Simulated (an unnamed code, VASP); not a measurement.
# Ge in VASP and in the unnamed code

File POSCAR:

```
Ge
1.0
   -2.4250747733      2.6060560622      1.3727517137
    2.4949690217     -2.6209968877      1.5276905661
    2.5618535936      2.7577757081     -1.4000389460
Ge
2
Direct
    0.2501291950      0.7515595555      0.4954585158
    0.4998708050      0.4984404445      0.0045414842
```

INCAR.step1

```
SYSTEM = Ge
PREC = Accurate
ENCUT = 550
ISMEAR = 0
SIGMA = 0.15
LREAL = .FALSE.
LASPH = .TRUE.
NELM = 120
NBANDS = 21
GGA = PE
ALGO = Normal
EDIFF = 1E-5
LWAVE = .TRUE.
LCHARG = .FALSE.
GGA_COMPAT = .FALSE.
KPAR = 4
```

The input INCAR.step2:

```
SYSTEM = Ge
PREC = Accurate
ENCUT = 550
EDIFF = 1E-6
ISMEAR = 0
SIGMA = 0.15
LREAL = .FALSE.
LASPH = .TRUE.
NELM = 120
ALGO = Normal
ISIF = 2
LWAVE = .FALSE.
LCHARG = .FALSE.
METAGGA = R2SCAN
LMIXTAU = .TRUE.
NBANDS = 21
ISTART = 1
GGA_COMPAT = .FALSE.
KPAR = 4
```

KPOINTS

```
regular mesh
0
G
  14 14 14
  0 0 0
```

Input for the unnamed code:

```yaml
crystal:
  lattice:
    - [-2.4250747733, 2.6060560622, 1.3727517137]
    - [2.4949690217, -2.6209968877, 1.5276905661]
    - [2.5618535936, 2.7577757081, -1.400038946]
  atoms:
    - { symbol: Ge, position: [0.250129195, 0.7515595555, 0.4954585158] }
    - { symbol: Ge, position: [0.499870805, 0.4984404445, 0.0045414842] }
basis:
  ecutwfc: 500
kpoints:
  mp_grid: { grid: [14, 14, 14] }
hamiltonian:
  xc: r2scan
scf:
  occupations: { method: gaussian, width: 0.15 }
output:
  forces: true
  stress: true
  eigenvalues: true
```

Change from the starting cell: all atoms moved at random, sigma 0.02 Å a component, cell strained at random, sigma 0.03.

Alike in both runs: task single point; functional r2SCAN; k mesh 14 × 14 × 14; occupations gaussian, width 0.15 eV; no spin polarisation.

|  | VASP | unnamed code |
| --- | --- | --- |
| version | VASP 6.6.1 | unnamed code |
| potentials or method | VASP PAW PBE potentials, release 64 (Ge_d) | scalar-relativistic, plane waves, PAW |
| plane-wave cutoff (eV) | 550 | 500 |
| valence electrons in the cell | 28 | 28 |

VASP gave:

| Item | Value |
| --- | --- |
| gap on the k mesh at the Fermi level (eV) | none |
| pressure (GPa) | -2.7 |
| traceless stress, the component that is largest in VASP (GPa) | 4.41 |
| rms of the force components (eV/Å) | 0.154 |

Q: What did the unnamed code give for the same quantities?

A: gap on the k mesh at the Fermi level (eV): none; pressure (GPa): -2.8; traceless stress, the component that is largest in VASP (GPa): 4.40; rms of the force components (eV/Å): 0.151.

VASP's potentials were made for PBE, not for r2SCAN. Atom by atom the forces differ by 0.003 eV/Å (rms over components). A gap of «none» marks a metal or a gap that the smearing closes.

Time and hardware:

|  | VASP | unnamed code |
| --- | --- | --- |
| wall time | not given | 23 s |
| run on | 4 cores (one MPI rank each) | 2 threads |
| processor | virtual AMD Turin | Intel Xeon 6975P-C (Granite Rapids) |
| launch command | `mpirun -np 4 vasp_std > vasp.out` | `dft run input.yaml --threads 2 --pin off --max-ram 5120MiB --backend cpu --events-out ev --progress --plain --runs-dir out` |

Each time is that of a single run on a shared host, so it is rough. A run may also have computed things that aren't shown. The unnamed code was a development build. These times show the scale of the cost.
